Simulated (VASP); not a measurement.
Write the native input for VASP 6.6.1 that does the following.

```
Task                   : single point
Functional             : PBE
Potentials or basis    : VASP PAW PBE potentials, release 64 (Tl_d, Pd)
Cutoff                 : 500 eV
k mesh                 : 6 × 6 × 6
Occupations            : gaussian, width 0.1 eV
Spin                   : no spin polarisation
Dipole correction      : no
Further INCAR settings : ALGO = Normal; EDIFF = 1e-06; NBANDS = 18
```

The structure of TlPd lies in POSCAR:

```
TlPd
1.0
    0.0000000000      2.9133336200      2.9133336200
    2.9133336200      0.0000000000      2.9133336200
    2.9133336200      2.9133336200      0.0000000000
Tl Pd
1 1
Direct
    0.2448760000      0.2635180000      0.2443870000
    0.0065910000      0.0029090000     -0.0029410000
```

These files were run (other wordings do the same):

INCAR

```
SYSTEM = TlPd
ALGO = Normal
EDIFF = 1E-6
ENCUT = 500
GGA = PE
GGA_COMPAT = .FALSE.
ISIF = 2
ISMEAR = 0
LASPH = .TRUE.
LCHARG = .FALSE.
LREAL = .FALSE.
LWAVE = .FALSE.
NBANDS = 18
NELM = 120
PREC = Accurate
SIGMA = 0.1
```

KPOINTS

```
k-points
0
G
  6 6 6
  0 0 0
```

Potentials or basis: VASP PAW PBE potentials, release 64 (Tl_d, Pd).

Launch:

```bash
$ cat potpaw_PBE.64/Tl_d/POTCAR potpaw_PBE.64/Pd/POTCAR > POTCAR
$ mpirun -np 1 vasp_std > vasp.out
```

Results of the run:

| Quantity | Value |
| --- | --- |
| Pressure | 16.0 GPa |
| Largest force | 0.504 eV/Å |
| Band gap on the k mesh | zero (an odd number of electrons rules out a gap without spin polarisation) |

Caveat: the cell stands under pressure; spin-orbit coupling is left out, which moves the levels of the heavy elements.

It took 81 s on 1 thread of Intel Xeon 8259CL (shared host), peak memory 0.24 GiB.
